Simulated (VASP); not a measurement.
# Al12PH3 in VASP: single point with PBE

Aim: the single point of Al12PH3 with PBE.

All numbers are computed with VASP 6.6.1; they aren't measurements. Logs are shortened: lines on timing, memory, paths and dates and some standing lists are left out, and cuts for length are marked.

## Step 1: The cell of the first run

The cell holds a slab with vacuum, 16 atoms: a = 5.728 Å, b = 5.728 Å, c = 19.677 Å, α = 90.00°, β = 90.00°, γ = 60.00°.

## Step 2: Single point, PBE

Contents of INCAR:

```
SYSTEM = Al12PH3
ALGO = Normal
EDIFF = 1E-6
ENCUT = 400
GGA = PE
GGA_COMPAT = .FALSE.
ISIF = 2
ISMEAR = -1
LASPH = .TRUE.
LCHARG = .FALSE.
LREAL = .FALSE.
LWAVE = .FALSE.
NBANDS = 36
NELM = 120
NELMDL = -8
PREC = Accurate
SIGMA = 0.05
```

Contents of KPOINTS:

```
k-points
0
G
  2 2 1
  0 0 0
```

Contents of POSCAR:

```
Al12PH3
1.0
    5.7275650000      0.0000000000      0.0000000000
    2.8637820000      4.9602170000      0.0000000000
    0.0000000000      0.0000000000     19.6765370000
Al P H
12 1 3
Direct
    0.1666684945      0.1666660955      0.0508219510
    0.6666715499      0.1666660955      0.0508219510
    0.1666709227      0.6666643818      0.0508219510
    0.6666739781      0.6666643818      0.0508219510
   -0.1822273253      0.3012166605      0.2103571375
    0.2858856663      0.3477468828      0.1886358357
   -0.1389495054      0.8097831204      0.1850020662
    0.2937852483      0.8238147646      0.1982665954
    0.1145939574     -0.0136687568      0.3235935266
    0.6182722673     -0.0119752825      0.3040677331
    0.0687301694      0.6814218007      0.4277277043
    0.4706864151      0.5072358729      0.3455130341
    0.1393042484      0.6331577832      0.2824379107
    0.8870535960     -0.3701249361      0.3390535642
   -0.2231017746      0.9727800215      0.4442346740
   -1.1446611476      1.0848315709      0.2844555422
```

Potentials or basis: VASP PAW PBE potentials, release 64 (Al, P, H).

Started as:

```bash
> cat potpaw_PBE.64/Al/POTCAR potpaw_PBE.64/P/POTCAR potpaw_PBE.64/H/POTCAR > POTCAR
> mpirun -np 1 vasp_std > vasp.out
```

OUTCAR:

```text
SYSTEM = Al12PH3
   EDIFF = 1E-6
   ENCUT = 400
   GGA = PE
   ISIF = 2
   ISMEAR = -1
   LASPH = .TRUE.
   LREAL = .FALSE.
   NELM = 120
   NELMDL = -8
   PREC = Accurate

 ion  position               nearest neighbor table
   1  0.167  0.167  0.051-   4 2.86   2 2.86   3 2.86   3 2.86   2 2.86   4 2.86   6 3.10
   2  0.667  0.167  0.051-   1 2.86   3 2.86   4 2.86   4 2.86   3 2.86   1 2.86   7 3.18   6 3.31

   3  0.167  0.667  0.051-   4 2.86   2 2.86   1 2.86   1 2.86   2 2.86   4 2.86   7 3.04   6 3.15
                             8 3.23
   4  0.667  0.667  0.051-   1 2.86   3 2.86   2 2.86   2 2.86   3 2.86   1 2.86   7 3.13
   5  0.818  0.301  0.210-  16 1.86   8 2.74   7 2.75   9 2.84   6 2.86   6 2.95   8 3.01   7 3.08
                            10 3.16  12 3.17
   6  0.286  0.348  0.189-  13 2.33   7 2.55   8 2.76   5 2.86   5 2.95   8 2.98  10 3.02   1 3.10
                             3 3.15   7 3.19   2 3.31
   7  0.861  0.810  0.185-  13 2.37   8 2.53   6 2.55  10 2.65   5 2.75   3 3.04   5 3.08   4 3.13
                             2 3.18   6 3.19   8 3.22
   8  0.294  0.824  0.198-  13 2.38   7 2.53   9 2.65   5 2.74   6 2.76   6 2.98   5 3.01   7 3.22
                             3 3.23  10 3.23  12 3.30
   9  0.115  0.986  0.324-  16 1.51  13 2.12  12 2.51   8 2.65  11 2.79   5 2.84  10 2.86  10 2.92

  10  0.618  0.988  0.304-  16 1.75  14 1.97   7 2.65  13 2.67  12 2.78   9 2.86   9 2.92   6 3.02
                             5 3.16   8 3.23  11 3.34  12 3.36
  11  0.069  0.681  0.428-  15 1.70  14 2.13  12 2.57   9 2.79  13 2.88  10 3.34
  12  0.471  0.507  0.346-  13 2.07   9 2.51  11 2.57  10 2.78   5 3.17   8 3.30  10 3.36
  13  0.139  0.633  0.282-  14 1.83  12 2.07   9 2.12   6 2.33   7 2.37   8 2.38  10 2.67  11 2.88

  14  0.887  0.630  0.339-  13 1.83  10 1.97  11 2.13
  15  0.777  0.973  0.444-  11 1.70
  16  0.855  0.085  0.284-   9 1.51  10 1.75   5 1.86

  LATTYP: Found a hexagonal cell.
 ALAT       =     5.7275649303
 C/A-ratio  =     3.4354105522

  Lattice vectors:

 A1 = (  -2.8637820000,  -4.9602170000,   0.0000000000)
 A2 = (   5.7275650000,   0.0000000000,   0.0000000000)
 A3 = (   0.0000000000,   0.0000000000,  19.6765370000)

Analysis of symmetry for initial positions (statically):
=====================================================================
 Subroutine PRICEL returns:
 Original cell was already a primitive cell.

 Routine SETGRP: Setting up the symmetry group for a
 hexagonal supercell.

 Subroutine GETGRP returns: Found  1 space group operations
 (whereof  1 operations were pure point group operations)
 out of a pool of 24 trial point group operations.

The static configuration has the point symmetry C_1 .

Analysis of symmetry for dynamics (positions and initial velocities):
=====================================================================
 Subroutine PRICEL returns:
 Original cell was already a primitive cell.

 Routine SETGRP: Setting up the symmetry group for a
 hexagonal supercell.

 Subroutine GETGRP returns: Found  1 space group operations
 (whereof  1 operations were pure point group operations)
 out of a pool of 24 trial point group operations.

The dynamic configuration has the point symmetry C_1 .

 Subroutine INISYM returns: Found  1 space group operations
 (whereof  1 operations are pure point group operations),
 and found     1 'primitive' translations

----------------------------------------------------------------------------------------

                                     Primitive cell

  volume of cell :     559.0097

  direct lattice vectors                    reciprocal lattice vectors
     5.727565000  0.000000000  0.000000000     0.174594265 -0.100802024  0.000000000
     2.863782000  4.960217000  0.000000000     0.000000000  0.201604083  0.000000000
     0.000000000  0.000000000 19.676537000     0.000000000  0.000000000  0.050821951

  length of vectors
     5.727565000  5.727564930 19.676537000     0.201604081  0.201604083  0.050821951

  position of ions in fractional coordinates (direct lattice)
     0.166668495  0.166666095  0.050821951
     0.666671550  0.166666095  0.050821951
     0.166670923  0.666664382  0.050821951
     0.666673978  0.666664382  0.050821951
     0.817772675  0.301216661  0.210357137
     0.285885666  0.347746883  0.188635836
[... 8 lines left out ...]
     0.776898225  0.972780022  0.444234674
     0.855338852  0.084831571  0.284455542

  ion indices of the primitive-cell ions
   primitive index   ion index
                 1           1
                 2           2
                 3           3
                 4           4
                 5           5
                 6           6
[... 8 lines left out ...]
                15          15
                16          16

----------------------------------------------------------------------------------------

 KPOINTS: k-points

Automatic generation of k-mesh.
 Grid dimensions read from file:
 generate k-points for:    2    2    1

 Generating k-lattice:

  Cartesian coordinates                     Fractional coordinates (reciprocal lattice)
     0.087297132 -0.050401012  0.000000000     0.500000000  0.000000000  0.000000000
     0.000000000  0.100802042  0.000000000     0.000000000  0.500000000  0.000000000
     0.000000000  0.000000000  0.050821951     0.000000000  0.000000000  1.000000000

  Length of vectors
     0.100802040  0.100802042  0.050821951

  Shift w.r.t. Gamma in fractional coordinates (k-lattice)
     0.000000000  0.000000000  0.000000000

 Subroutine IBZKPT returns following result:
 ===========================================

 Found      4 irreducible k-points:

 Following reciprocal coordinates:
            Coordinates               Weight
  0.000000  0.000000  0.000000      1.000000
  0.500000 -0.000000  0.000000      1.000000
  0.500000  0.500000  0.000000      1.000000
  0.000000  0.500000  0.000000      1.000000
   k-points           NKPTS =      4   k-points in BZ     NKDIM =      4   number of bands    NBANDS=     36
   number of dos      NEDOS =    301   number of ions     NIONS =     16
   total plane-waves  NPLWV = 204800
   dimension x,y,z NGX =    40 NGY =   40 NGZ =  128
   dimension x,y,z NGXF=    80 NGYF=   80 NGZF=  256
   ions per type =              12   1   3
   NGX,Y,Z   is equivalent  to a cutoff of  11.61, 11.61, 10.81 a.u.
   NGXF,Y,Z  is equivalent  to a cutoff of  23.22, 23.22, 21.63 a.u.
 SYSTEM =  Al12PH3
   PREC   = accura    normal or accurate (medium, high low for compatibility)
   ISTART =      0    job   : 0-new  1-cont  2-samecut
   ICHARG =      2    charge: 1-file 2-atom 10-const
   ISPIN  =      1    spin polarized calculation?
   LNONCOLLINEAR =      F non collinear calculations
   LSORBIT =      F    spin-orbit coupling
   LASPH  =      T    aspherical Exc in radial PAW
   ENCUT  =  400.0 eV  29.40 Ry    5.42 a.u.   9.34  9.34 32.09*2*pi/ulx,y,z
   NELM   =    120;   NELMIN=  2; NELMDL= -8     # of ELM steps
   EDIFF  = 0.1E-05   stopping-criterion for ELM
   LREAL  =      F    real-space projection
   EDIFFG = 0.1E-04   stopping-criterion for IOM
   NSW    =      0    number of steps for IOM
   IBRION =     -1    ionic relax: 0-MD 1-quasi-New 2-CG
   NFREE  =      0    steps in history (QN), initial steepest desc. (CG)
   ISIF   =      2    stress and relaxation
   ISYM   =      2    0-nonsym 1-usesym 2-fastsym
   POTIM  = 0.5000    time-step for ionic-motion
   TEBEG  =    0.0;   TEEND  =   0.0 temperature during run
   PSTRESS=    0.0 pullay stress
   NELECT =      44.0000    total number of electrons
   NUPDOWN=      -1.0000    fix difference up-down
   EMIN   =  10.00;   EMAX   =-10.00  energy-range for DOS
   EFERMI =   0.00;   METHOD = LEGACY
   ISMEAR =    -1;   SIGMA  =   0.05  broadening in eV -4-tet -1-fermi 0-gaus
   EFERMI_NEDOS =   21; number of points for ismear=-14 and -15
   IALGO  =     38    algorithm
   IMIX   =      4    mixing-type and parameters
     AMIX     =   0.40;   BMIX     =  1.00
     AMIX_MAG =   1.60;   BMIX_MAG =  1.00
  volume/ion in A,a.u.               =      34.94       235.77
  Fermi-wavevector in a.u.,A,eV,Ry     =   0.701594  1.325821  6.697254  0.492234
  Thomas-Fermi vector in A             =   1.786063
   LORBIT       =      0    0 simple, 1 ext, 2 COOP (PROOUT), +10 PAW based schemes
   GGA     = PE    functional components
   LHFCALC =     F    Hartree Fock is set to
   AEXX    =    0.0000 exact exchange contribution
   IVDW    =     0    specifies the selected vdW correction
   LEPSILON=     F    determine dielectric tensor
   LRPA    =     F    only Hartree local field effects (RPA)
 non-spin polarized calculation
  energy-cutoff  :      400.00
  volume of cell :      559.01
 maximum number of plane-waves:     10229
 NGX is ok and might be reduce to    40

 number of electron      43.9999999 magnetization

 Free energy of the ion-electron system (eV)
  ---------------------------------------------------
  ext. energy  EPLUGINS =         0.00000000
  ---------------------------------------------------
  free energy    TOTEN  =       -50.80073748 eV

  energy without entropy =      -50.72997662  energy(sigma->0) =      -50.76535705

 E-fermi :   0.8827     XC(G=0):  -5.2869

 val. band max:        0.8406421079   @ k =   0.0000   0.0000   0.0000
 cond. band min:       0.9211247076   @ k =   0.5000  -0.0000   0.0000
 fundamental gap:      0.0804825997
 Fermi energy:         0.8826817330

 k-point     1 :       0.0000    0.0000    0.0000
  band No.  band energies     occupation
      1     -12.8726      2.00000
      2      -8.8583      2.00000
      3      -8.0712      2.00000
      4      -7.5916      2.00000
      5      -6.2337      2.00000
      6      -5.7172      2.00000
[... 26 lines left out ...]
     33       3.7553      0.00000
     34       4.0408      0.00000

 k-point     2 :       0.5000   -0.0000    0.0000
  band No.  band energies     occupation
      1     -12.6507      2.00000
      2      -9.0822      2.00000
      3      -7.9901      2.00000
      4      -7.0750      2.00000
      5      -6.8091      2.00000
      6      -6.6607      2.00000
[... 26 lines left out ...]
     33       3.4600      0.00000
     34       3.5667      0.00000

 k-point     3 :       0.5000    0.5000    0.0000
  band No.  band energies     occupation
      1     -12.7097      2.00000
      2      -8.4286      2.00000
      3      -7.9983      2.00000
      4      -7.5584      2.00000
      5      -6.7904      2.00000
      6      -6.6892      2.00000
[... 26 lines left out ...]
     33       3.4045      0.00000
     34       3.5838      0.00000

 k-point     4 :       0.0000    0.5000    0.0000
  band No.  band energies     occupation
      1     -12.6384      2.00000
      2      -9.2497      2.00000
      3      -7.9249      2.00000
      4      -7.0357      2.00000
      5      -6.7458      2.00000
      6      -6.5063      2.00000
[... 26 lines left out ...]
     33       3.3475      0.00000
     34       3.7395      0.00000
 [bands above 34 left out]

------------------------ aborting loop because EDIFF is reached ----------------------------------------

  FORCE on cell =-STRESS in cart. coord.  units (eV):
  Direction    XX          YY          ZZ          XY          YZ          ZX
  --------------------------------------------------------------------------------------
  -------------------------------------------------------------------------------------
  Total        4.9683902      3.9600286     10.0248652     -0.3660992     -0.0740429      4.1447231
  in kB       14.2398991     11.3498347     28.7322577     -1.0492766     -0.2122142     11.8791873
  external PRESSURE =      18.1073305 kB  Pullay stress =       0.0000000 kB

 VOLUME and BASIS-vectors are now :
 -----------------------------------------------------------------------------
  energy-cutoff  :      400.00
  volume of cell :      559.01
      direct lattice vectors                 reciprocal lattice vectors
     5.727565000  0.000000000  0.000000000     0.174594265 -0.100802024  0.000000000
     2.863782000  4.960217000  0.000000000     0.000000000  0.201604083  0.000000000
     0.000000000  0.000000000 19.676537000     0.000000000  0.000000000  0.050821951

 POSITION                                       TOTAL-FORCE (eV/Angst)
 -----------------------------------------------------------------------------------
      1.43190      0.82670      1.00000         0.257128     -0.111446     -0.073293
      4.29570      0.82670      1.00000        -0.198804      0.080298     -0.119444
      2.86380      3.30680      1.00000         0.001200     -0.037887     -0.003476
      5.72760      3.30680      1.00000        -0.010780      0.150427     -0.165050
      5.54647      1.49410      4.13910        -0.088347      0.846917     -0.171041
      2.63330      1.72490      3.71170         0.392534     -1.877121     -0.696394
[... 8 lines left out ...]
      7.23556      4.82520      8.74100         0.240568     -0.490749     -0.049493
      5.14195      0.42078      5.59710        -1.364818      1.286683     -1.080954
 -----------------------------------------------------------------------------------
    total drift:                               -0.000061      0.000208     -0.000547

  FREE ENERGIE OF THE ION-ELECTRON SYSTEM (eV)
  ---------------------------------------------------
  free  energy   TOTEN  =       -50.8007374809 eV

  energy  without entropy=      -50.7299766191  energy(sigma->0) =      -50.76535705
```

It took 2.8 min on 1 thread of Intel Xeon (Emerald Rapids), shared host; peak memory 0.48 GiB.

Results:

- Free energy: -50.8007 eV
- Largest force: 5.387 eV/Å
- Band gap on the k mesh: zero (bands 22 and 23 overlap by 0.86 eV)

Forces on the atoms (eV/Å):
```
Al   0.257 -0.111 -0.073
Al  -0.199  0.080 -0.119
Al   0.001 -0.038 -0.003
Al  -0.011  0.150 -0.165
Al  -0.088  0.847 -0.171
Al   0.393 -1.877 -0.696
Al  -2.010  0.650 -0.771
Al   2.379  0.118 -0.413
Al   3.776  2.902  2.519
Al  -1.416 -0.362  0.415
Al  -0.815  0.439 -0.229
Al   3.787 -1.929  2.421
P   -4.495 -1.602 -2.047
H   -0.436 -0.063  0.464
H    0.241 -0.491 -0.049
H   -1.365  1.287 -1.081
```

Caveat: the k points lie up to 0.63 Å⁻¹ apart, too coarse for converged energies and pressures of a metal; there is no dipole correction, which matters where the two faces differ.

The gap in the log of VASP goes by the Fermi energy; the results here count the filled bands.